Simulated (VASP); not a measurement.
Write the native input for VASP 6.6.1 that does the following.

- Task: relaxation of cell and atoms
- Functional: PBE
- Potentials or basis: VASP PAW PBE potentials, release 64 (Ta_pv, H)
- Cutoff: 500 eV
- k mesh: 7 × 7 × 6
- Occupations: gaussian, width 0.2 eV
- Spin: no spin polarisation
- Dipole correction: no
- Further INCAR settings: ALGO = Normal; EDIFF = 1e-07; IBRION = 2; EDIFFG = -0.08; NSW = 36; ISIF = 3

The structure of TaH lies in POSCAR:

```
TaH
1.0
    3.0615436400      0.0000000000      0.0000000000
   -1.5307718200      2.6513745700      0.0000000000
    0.0000000000      0.0000000000      3.3691145500
Ta H
1 1
Direct
    0.0000000000      0.0000000000      0.0941016800
    0.0000000000      0.0000000000      0.5997263700
```

The cell was generated, and may not be a known phase.

The input as run:

INCAR

```
PREC = Accurate
ENCUT = 500
EDIFF = 1E-7
ISMEAR = 0
SIGMA = 0.2
LREAL = F
LASPH = T
NELM = 120
ALGO = Normal
ISIF = 3
LWAVE = F
LCHARG = F
GGA = PE
IBRION = 2
NSW = 36
EDIFFG = -0.08
GGA_COMPAT = F
NELMIN = 4
```

KPOINTS

```
Automatic mesh
0
Gamma
  7 7 6
```

Potentials or basis: VASP PAW PBE potentials, release 64 (Ta_pv, H).

Run with:

```bash
$ cat potpaw_PBE.64/Ta_pv/POTCAR potpaw_PBE.64/H/POTCAR > POTCAR
$ mpirun -np 1 vasp_std > vasp.out
```

It gave:

```yaml
Relaxed_volume: 13.17 Å³/atom
Relaxed_cell: a = 2.892 Å, b = 2.892 Å, c = 3.636 Å, α = 90.00°, β = 90.00°, γ = 120.00°
Space_group_after_relaxing_to_0.1_Å: P6/mmm (No. 191)
Energy_gained_by_relaxing: 137.2 meV/atom
Ionic_steps: 7
Pressure_after_relaxing: 0.0 GPa
Band_gap_on_the_k_mesh: zero (bands 6 and 7 overlap by 1.13 eV)
```

Caveat: spin-orbit coupling is left out, which moves the levels of the heavy elements.

It took 37 s on 1 thread of Intel Xeon 8481C, on a shared host, peak memory 0.16 GiB.
